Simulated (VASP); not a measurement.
Write the native input for VASP 6.6.1 that does the following.

```yaml
Task: single point
Functional: PBE
Potentials_or_basis: VASP PAW PBE potentials, release 64 (Rb_sv, Sb, Li_sv)
Cutoff: 520 eV
k_mesh: 4 × 4 × 2
Occupations: methfessel-paxton, width 0.15 eV
Spin: no spin polarisation
Dipole_correction: no
Further_INCAR_settings: ALGO = Normal; EDIFF = 1e-06; NBANDS = 26
```

The structure of RbLiSb lies in POSCAR:

```
RbLiSb
1.0
    5.0610030000     -0.0593450000     -0.0159790000
   -2.5818950000      4.3230620000      0.1177600000
   -0.0294060000      0.2332580000      9.0733720000
Rb Sb Li
2 2 2
Direct
    0.0203451636      0.0543017005     -0.0083436977
    0.9871065519      0.9949733215      0.5302175329
    0.7125735060      0.3776171366      0.2454551646
    0.3736151132      0.6921757652      0.7673624952
    0.3842366338      0.7495400696      0.2676664066
    0.8137978370      0.4499930878      0.7710124185
```

These files were run (other wordings do the same):

INCAR

```
SYSTEM = RbLiSb
PREC = Accurate
ENCUT = 520
EDIFF = 1E-6
ISMEAR = 1
SIGMA = 0.15
LREAL = .FALSE.
LASPH = .TRUE.
NELM = 100
ALGO = Normal
ISIF = 2
LWAVE = .FALSE.
LCHARG = .TRUE.
GGA = PE
LELF = .TRUE.
LVHAR = .TRUE.
NBANDS = 26
```

KPOINTS

```
Automatic mesh
0
G
  4 4 2
  0 0 0
```

Potentials or basis: VASP PAW PBE potentials, release 64 (Rb_sv, Sb, Li_sv).

Run with:

```sh
$ cat potpaw_PBE.64/Rb_sv/POTCAR potpaw_PBE.64/Sb/POTCAR potpaw_PBE.64/Li_sv/POTCAR > POTCAR
$ mpirun -np 1 vasp_std > vasp.out
```

Results of the run:

```yaml
Largest_force: 1.559 eV/Å
Band_gap_on_the_k_mesh: zero (band 17 reaches 2.07 eV, above the bottom of band 18 at 1.38 eV)
```

Caveat: the k points lie up to 0.37 Å⁻¹ apart; spin-orbit coupling is left out, which moves the levels of the heavy elements; forces of over 1 eV/Å act on the atoms, so gaps and moduli don't describe the material at rest.

It took 120 s on 1 thread of Intel(R) Xeon(R) Platinum 8259CL CPU @ 2.50GHz (Skylake/Cascade Lake), on a shared host, peak memory 0.36 GiB.
